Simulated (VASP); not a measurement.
A run of VASP 6.6.1 is set up as follows.

INCAR

```
SYSTEM = VN
PREC = Accurate
ENCUT = 1330
EDIFF = 1E-6
ISMEAR = 0
SIGMA = 0.1
LREAL = .FALSE.
LASPH = .TRUE.
NELM = 120
ALGO = Normal
ISIF = 2
LWAVE = .FALSE.
LCHARG = .TRUE.
GGA = CA
LELF = .TRUE.
LVHAR = .TRUE.
NBANDS = 16
GGA_COMPAT = .FALSE.
```

The input KPOINTS:

```
regular mesh
0
G
  18 18 18
  0 0 0
```

POSCAR

```
VN
1.0
    0.0000000000      2.0212573412      2.0212573412
    2.0212573412      0.0000000000      2.0212573412
    2.0212573412      2.0212573412      0.0000000000
V N
1 1
Direct
    0.0000000000      0.0000000000      0.0000000000
    0.5000000000      0.5000000000      0.5000000000
```

Potentials or basis: VASP PAW LDA potentials, release 64 (V_sv, N_h).

Run with:

```console
$ cat potpaw_LDA.64/V_sv/POTCAR potpaw_LDA.64/N_h/POTCAR > POTCAR
$ mpirun -np 1 vasp_std > vasp.out
```

What does it give for the band gap on the k mesh?

Zero (bands 9 and 10 overlap by 2.35 eV).

Estimate the pressure.

1.1 GPa.

Caveat: the run has no spin polarisation. With open d or f shells a metallic result of LDA can be an artefact of self-interaction; +U or a hybrid may open a gap.

The LDA single point behind this (2 atoms in its input) took 2.4 min on one MPI rank of Intel Xeon Platinum 8259CL (Skylake/Cascade Lake). The host was shared, so the time is rough.
